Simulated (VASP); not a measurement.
Write the native input for VASP 6.6.1 that does the following.

```
Task                   : single point
Functional             : PBE
Potentials or basis    : VASP PAW PBE potentials, release 64 (Cr_sv, C, N)
Cutoff                 : 700 eV
k mesh                 : 18 × 18 × 16
Occupations            : gaussian, width 0.1 eV
Spin                   : no spin polarisation
Dipole correction      : no
Further INCAR settings : ALGO = Normal; EDIFF = 1e-06; NBANDS = 18
```

The structure of CrCN lies in POSCAR:

```
CrCN
1.0
    3.1744943779      0.0000000000      0.0000000000
   -1.5872471890      2.7491927755      0.0000000000
    0.0000000000      0.0000000000      2.8790127880
Cr C N
1 1 1
Direct
    0.3333333333      0.6666666667      0.5000000000
    0.0000000000      0.0000000000      0.0000000000
    0.6666666667      0.3333333333      0.5000000000
```

The cell was generated, and may not be a known phase.

These files were run (other wordings do the same):

INCAR

```
SYSTEM = CrCN
ALGO = Normal
EDIFF = 1E-6
ENCUT = 700
GGA = PE
GGA_COMPAT = .FALSE.
ISIF = 2
ISMEAR = 0
LASPH = .TRUE.
LCHARG = .FALSE.
LREAL = .FALSE.
LWAVE = .FALSE.
NBANDS = 18
NELM = 120
PREC = Accurate
SIGMA = 0.1
```

KPOINTS

```
k-points
0
G
  18 18 16
  0 0 0
```

Potentials or basis: VASP PAW PBE potentials, release 64 (Cr_sv, C, N).

The run is started by

```bash
$ cat potpaw_PBE.64/Cr_sv/POTCAR potpaw_PBE.64/C/POTCAR potpaw_PBE.64/N/POTCAR > POTCAR
$ mpirun -np 1 vasp_std > vasp.out
```

It gave:

The pressure is -0.6 GPa. The band gap on the k mesh is zero (an odd number of electrons rules out a gap without spin polarisation).

Caveat: an odd number of electrons without spin polarisation forces a metal; a magnetic or distorted state may lie lower; the run has no spin polarisation.

Run time: 4.4 min on 1 thread of Intel(R) Xeon(R) 6975P-C (Granite Rapids) (shared host), peak memory 0.35 GiB.
